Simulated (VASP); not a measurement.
# InP (F-43m) in VASP: a series of runs

The runs below take InP through single point, relaxation of cell and atoms, with PBE.

Program: VASP 6.6.1. These are calculated values, not measurements. Logs are shortened: lines on timing, memory, paths and dates and some standing lists are left out, and cuts for length are marked.

### Step 1. The cell of the first run

The structure is cubic, space group F-43m (No. 216). The conventional cell has a = 5.960 Å, b = 5.960 Å, c = 5.960 Å, α = 90.00°, β = 90.00°, γ = 90.00°. Within 3.4 Å of In (site symmetry -43m) lie 4 P at 2.58 Å. P (site symmetry -43m) has 4 In at 2.58 Å within 3.4 Å.

### Step 2. Single point, PBE

File INCAR:

```
ALGO = Normal
EDIFF = 1E-6
ENCUT = 500
GGA = PE
GGA_COMPAT = F
ISIF = 2
ISMEAR = 0
LASPH = T
LCHARG = F
LREAL = F
LWAVE = F
NBANDS = 16
NELM = 120
PREC = Accurate
SIGMA = 0.02
```

File KPOINTS:

```
k-points
0
Gamma
  8 8 8
```

File POSCAR:

```
InP
1.0
    0.0000000000      2.9799785036      2.9799785036
    2.9799785036      0.0000000000      2.9799785036
    2.9799785036      2.9799785036      0.0000000000
In P
1 1
Direct
    0.0000000000      0.0000000000      0.0000000000
    0.2500000000      0.2500000000      0.2500000000
```

Potentials or basis: VASP PAW PBE potentials, release 64 (In_d, P).

Started as:

```
$ cat potpaw_PBE.64/In_d/POTCAR potpaw_PBE.64/P/POTCAR > POTCAR
$ mpirun -np 1 vasp_std > vasp.out
```

OUTCAR:

```text
EDIFF = 1E-6
   ENCUT = 500
   GGA = PE
   ISIF = 2
   ISMEAR = 0
   LASPH = T
   LREAL = F
   NELM = 120
   PREC = Accurate

 ion  position               nearest neighbor table
   1  0.000  0.000  0.000-   2 2.58   2 2.58   2 2.58   2 2.58
   2  0.250  0.250  0.250-   1 2.58   1 2.58   1 2.58   1 2.58

  LATTYP: Found a face centered cubic cell.
 ALAT       =     5.9599570072

  Lattice vectors:

 A1 = (   0.0000000000,   2.9799785036,   2.9799785036)
 A2 = (   2.9799785036,   0.0000000000,   2.9799785036)
 A3 = (   2.9799785036,   2.9799785036,   0.0000000000)

Analysis of symmetry for initial positions (statically):
=====================================================================
 Subroutine PRICEL returns:
 Original cell was already a primitive cell.

 Routine SETGRP: Setting up the symmetry group for a
 face centered cubic supercell.

 Subroutine GETGRP returns: Found 24 space group operations
 (whereof 24 operations were pure point group operations)
 out of a pool of 48 trial point group operations.

The static configuration has the point symmetry T_d .

Analysis of symmetry for dynamics (positions and initial velocities):
=====================================================================
 Subroutine PRICEL returns:
 Original cell was already a primitive cell.

 Routine SETGRP: Setting up the symmetry group for a
 face centered cubic supercell.

 Subroutine GETGRP returns: Found 24 space group operations
 (whereof 24 operations were pure point group operations)
 out of a pool of 48 trial point group operations.

The dynamic configuration has the point symmetry T_d .

 Subroutine INISYM returns: Found 24 space group operations
 (whereof 24 operations are pure point group operations),
 and found     1 'primitive' translations

----------------------------------------------------------------------------------------

                                     Primitive cell

  volume of cell :      52.9260

  direct lattice vectors                    reciprocal lattice vectors
     0.000000000  2.979978504  2.979978504    -0.167786445  0.167786445  0.167786445
     2.979978504  0.000000000  2.979978504     0.167786445 -0.167786445  0.167786445
     2.979978504  2.979978504  0.000000000     0.167786445  0.167786445 -0.167786445

  length of vectors
     4.214326015  4.214326015  4.214326015     0.290614648  0.290614648  0.290614648

  position of ions in fractional coordinates (direct lattice)
     0.000000000  0.000000000  0.000000000
     0.250000000  0.250000000  0.250000000

  ion indices of the primitive-cell ions
   primitive index   ion index
                 1           1
                 2           2

----------------------------------------------------------------------------------------

 KPOINTS: k-points

Automatic generation of k-mesh.
 Grid dimensions read from file:
 generate k-points for:    8    8    8

 Generating k-lattice:

  Cartesian coordinates                     Fractional coordinates (reciprocal lattice)
    -0.020973306  0.020973306  0.020973306     0.125000000  0.000000000  0.000000000
     0.020973306 -0.020973306  0.020973306     0.000000000  0.125000000  0.000000000
     0.020973306  0.020973306 -0.020973306     0.000000000  0.000000000  0.125000000

  Length of vectors
     0.036326831  0.036326831  0.036326831

  Shift w.r.t. Gamma in fractional coordinates (k-lattice)
     0.000000000  0.000000000  0.000000000

 Subroutine IBZKPT returns following result:
 ===========================================

 Found     29 irreducible k-points:

 Following reciprocal coordinates:
            Coordinates               Weight
  0.000000  0.000000  0.000000      1.000000
  0.125000  0.000000  0.000000      8.000000
  0.250000  0.000000  0.000000      8.000000
  0.375000  0.000000  0.000000      8.000000
  0.500000  0.000000  0.000000      4.000000
  0.125000  0.125000  0.000000      6.000000
[... 16 lines left out ...]
  0.500000  0.250000  0.125000     48.000000
 -0.375000  0.250000  0.125000     24.000000
 [... further k-points ...]
   k-points           NKPTS =     29   k-points in BZ     NKDIM =     29   number of bands    NBANDS=     16
   number of dos      NEDOS =    301   number of ions     NIONS =      2
   total plane-waves  NPLWV =  32768
   dimension x,y,z NGX =    32 NGY =   32 NGZ =   32
   dimension x,y,z NGXF=    64 NGYF=   64 NGZF=   64
   ions per type =               1   1
   NGX,Y,Z   is equivalent  to a cutoff of  12.62, 12.62, 12.62 a.u.
   NGXF,Y,Z  is equivalent  to a cutoff of  25.25, 25.25, 25.25 a.u.
 SYSTEM =  unknown system
   PREC   = accura    normal or accurate (medium, high low for compatibility)
   ISTART =      0    job   : 0-new  1-cont  2-samecut
   ICHARG =      2    charge: 1-file 2-atom 10-const
   ISPIN  =      1    spin polarized calculation?
   LNONCOLLINEAR =      F non collinear calculations
   LSORBIT =      F    spin-orbit coupling
   LASPH  =      T    aspherical Exc in radial PAW
   ENCUT  =  500.0 eV  36.75 Ry    6.06 a.u.   7.68  7.68  7.68*2*pi/ulx,y,z
   NELM   =    120;   NELMIN=  2; NELMDL= -5     # of ELM steps
   EDIFF  = 0.1E-05   stopping-criterion for ELM
   LREAL  =      F    real-space projection
[... 7 lines left out ...]
   TEBEG  =    0.0;   TEEND  =   0.0 temperature during run
   PSTRESS=    0.0 pullay stress
   NELECT =      18.0000    total number of electrons
   NUPDOWN=      -1.0000    fix difference up-down
   EMIN   =  10.00;   EMAX   =-10.00  energy-range for DOS
   EFERMI =   0.00;   METHOD = LEGACY
   ISMEAR =     0;   SIGMA  =   0.02  broadening in eV -4-tet -1-fermi 0-gaus
   EFERMI_NEDOS =   21; number of points for ismear=-14 and -15
   IALGO  =     38    algorithm
   IMIX   =      4    mixing-type and parameters
     AMIX     =   0.40;   BMIX     =  1.00
     AMIX_MAG =   1.60;   BMIX_MAG =  1.00
  volume/ion in A,a.u.               =      26.46       178.58
  Fermi-wavevector in a.u.,A,eV,Ry     =   1.142727  2.159441 17.766832  1.305825
  Thomas-Fermi vector in A             =   2.279424
   LORBIT       =      0    0 simple, 1 ext, 2 COOP (PROOUT), +10 PAW based schemes
   GGA     = PE    functional components
   LHFCALC =     F    Hartree Fock is set to
   AEXX    =    0.0000 exact exchange contribution
   IVDW    =     0    specifies the selected vdW correction
   LEPSILON=     F    determine dielectric tensor
   LRPA    =     F    only Hartree local field effects (RPA)
 non-spin polarized calculation
 Gauss-broadening in eV      SIGMA  =   0.02
  energy-cutoff  :      500.00
  volume of cell :       52.93
 maximum number of plane-waves:      1363
   NGX = 15   NGY = 15   NGZ = 15

 number of electron      18.0000005 magnetization

 Free energy of the ion-electron system (eV)
  ---------------------------------------------------
  ext. energy  EPLUGINS =         0.00000000
  ---------------------------------------------------
  free energy    TOTEN  =        -8.40624877 eV

  energy without entropy =       -8.40624877  energy(sigma->0) =       -8.40624877

 E-fermi :   4.7563     XC(G=0):  -9.0621

 val. band max:        4.6548725875   @ k =   0.0000   0.0000   0.0000
 cond. band min:       5.0923988092   @ k =   0.0000   0.0000   0.0000
 fundamental gap:      0.4375262217
 Fermi energy:         4.7562701999

 k-point     1 :       0.0000    0.0000    0.0000
  band No.  band energies     occupation
      1      -9.4409      2.00000
      2      -9.4409      2.00000
      3      -9.4409      2.00000
      4      -9.3125      2.00000
      5      -9.3125      2.00000
      6      -6.5304      2.00000
[... 8 lines left out ...]
     15      14.0230      0.00000
     16      14.0230      0.00000

 k-point     2 :       0.1250    0.0000    0.0000
  band No.  band energies     occupation
      1      -9.4560      2.00000
      2      -9.4346      2.00000
      3      -9.4346      2.00000
      4      -9.3124      2.00000
      5      -9.3124      2.00000
      6      -6.3660      2.00000
[... 8 lines left out ...]
     15      13.4156      0.00000
     16      13.7765      0.00000

 k-point     3 :       0.2500    0.0000    0.0000
  band No.  band energies     occupation
      1      -9.4910      2.00000
      2      -9.4213      2.00000
      3      -9.4213      2.00000
      4      -9.3102      2.00000
      5      -9.3102      2.00000
      6      -5.9079      2.00000
[... 8 lines left out ...]
     15      13.1962      0.00000
     16      13.6878      0.00000

 k-point     4 :       0.3750    0.0000    0.0000
  band No.  band energies     occupation
      1      -9.5244      2.00000
      2      -9.4112      2.00000
      3      -9.4112      2.00000
      4      -9.3046      2.00000
      5      -9.3045      2.00000
      6      -5.3029      2.00000
[... 8 lines left out ...]
     15      14.0780      0.00000
     16      14.0780      0.00000

 k-point     5 :       0.5000    0.0000    0.0000
  band No.  band energies     occupation
      1      -9.5379      2.00000
      2      -9.4081      2.00000
      3      -9.4081      2.00000
      4      -9.3011      2.00000
      5      -9.3011      2.00000
      6      -4.9666      2.00000
[... 8 lines left out ...]
     15      15.1743      0.00000
     16      15.1743      0.00000

 k-point     6 :       0.1250    0.1250    0.0000
  band No.  band energies     occupation
      1      -9.4676      2.00000
      2      -9.4285      2.00000
      3      -9.4285      2.00000
      4      -9.3174      2.00000
      5      -9.3082      2.00000
      6      -6.3115      2.00000
[... 8 lines left out ...]
     15      14.1569      0.00000
     16      14.1670      0.00000
[... 267 lines left out ...]
 k-point    21 :       0.5000    0.5000    0.0000
  band No.  band energies     occupation
      1      -9.5964      2.00000
      2      -9.3538      2.00000
      3      -9.3533      2.00000
      4      -9.3533      2.00000
      5      -9.2831      2.00000
      6      -4.3691      2.00000
[... 8 lines left out ...]
     15      15.3846      0.00000
     16      16.3106      0.00000

 k-point    22 :       0.3750    0.2500    0.1250
  band No.  band energies     occupation
      1      -9.5234      2.00000
      2      -9.4050      2.00000
      3      -9.3997      2.00000
      4      -9.3247      2.00000
      5      -9.2997      2.00000
      6      -5.5272      2.00000
[... 8 lines left out ...]
     15      14.7073      0.00000
     16      16.0411      0.00000

 k-point    23 :       0.5000    0.2500    0.1250
  band No.  band energies     occupation
      1      -9.5433      2.00000
      2      -9.4005      2.00000
      3      -9.3875      2.00000
      4      -9.3214      2.00000
      5      -9.2994      2.00000
      6      -4.9760      2.00000
[... 8 lines left out ...]
     15      15.2759      0.00000
     16      15.9171      0.00000

 k-point    24 :      -0.3750    0.2500    0.1250
  band No.  band energies     occupation
      1      -9.5505      2.00000
      2      -9.4000      2.00000
      3      -9.3832      2.00000
      4      -9.3165      2.00000
      5      -9.3014      2.00000
      6      -4.6768      2.00000
[... 8 lines left out ...]
     15      15.2229      0.00000
     16      15.7942      0.00000

 [... further k-points ...]

------------------------ aborting loop because EDIFF is reached ----------------------------------------

  FORCE on cell =-STRESS in cart. coord.  units (eV):
  Direction    XX          YY          ZZ          XY          YZ          ZX
  --------------------------------------------------------------------------------------
  -------------------------------------------------------------------------------------
  Total       -0.0235259     -0.0235259     -0.0235259      0.0000000      0.0000000      0.0000000
  in kB       -0.7121767     -0.7121767     -0.7121767      0.0000000      0.0000000      0.0000000
  external PRESSURE =      -0.7121767 kB  Pullay stress =       0.0000000 kB

 VOLUME and BASIS-vectors are now :
 -----------------------------------------------------------------------------
  energy-cutoff  :      500.00
  volume of cell :       52.93
      direct lattice vectors                 reciprocal lattice vectors
     0.000000000  2.979978504  2.979978504    -0.167786445  0.167786445  0.167786445
     2.979978504  0.000000000  2.979978504     0.167786445 -0.167786445  0.167786445
     2.979978504  2.979978504  0.000000000     0.167786445  0.167786445 -0.167786445

 POSITION                                       TOTAL-FORCE (eV/Angst)
 -----------------------------------------------------------------------------------
      0.00000      0.00000      0.00000        -0.000000     -0.000000     -0.000000
      1.48999      1.48999      1.48999         0.000000      0.000000      0.000000
 -----------------------------------------------------------------------------------
    total drift:                               -0.000000     -0.000000     -0.000000

  FREE ENERGIE OF THE ION-ELECTRON SYSTEM (eV)
  ---------------------------------------------------
  free  energy   TOTEN  =        -8.4062487700 eV

  energy  without entropy=       -8.4062487700  energy(sigma->0) =       -8.40624877
```

Run time: 15 s. Hardware: 1 thread of Intel Xeon 8481C, shared host; peak memory 0.18 GiB.

Results:

- Free energy: -8.4062 eV
- Pressure: -0.1 GPa
- Band gap on the k mesh: 0.44 eV

Levels at points of the mesh, in eV from the valence-band top:
```csv
k point,band 5,band 6,band 7,band 8,band 9,band 10,band 11,band 12,band 13,band 14
"(0.00, 0.00, 0.00)",-13.97,-11.19,0.00,0.00,0.00,0.44,4.09,4.09,4.09,8.35
"(0.50, 0.00, 0.00)",-13.96,-9.62,-5.47,-0.90,-0.90,1.38,4.80,4.80,6.99,9.26
"(0.50, 0.50, 0.00)",-13.94,-9.02,-5.54,-2.16,-2.16,1.85,2.26,8.91,9.26,9.26
```

Caveat: semilocal functionals underestimate gaps, and a narrow one can read as zero; spin-orbit coupling is left out, which moves the levels of the heavy elements.

(Continued in part 2 of 2.)
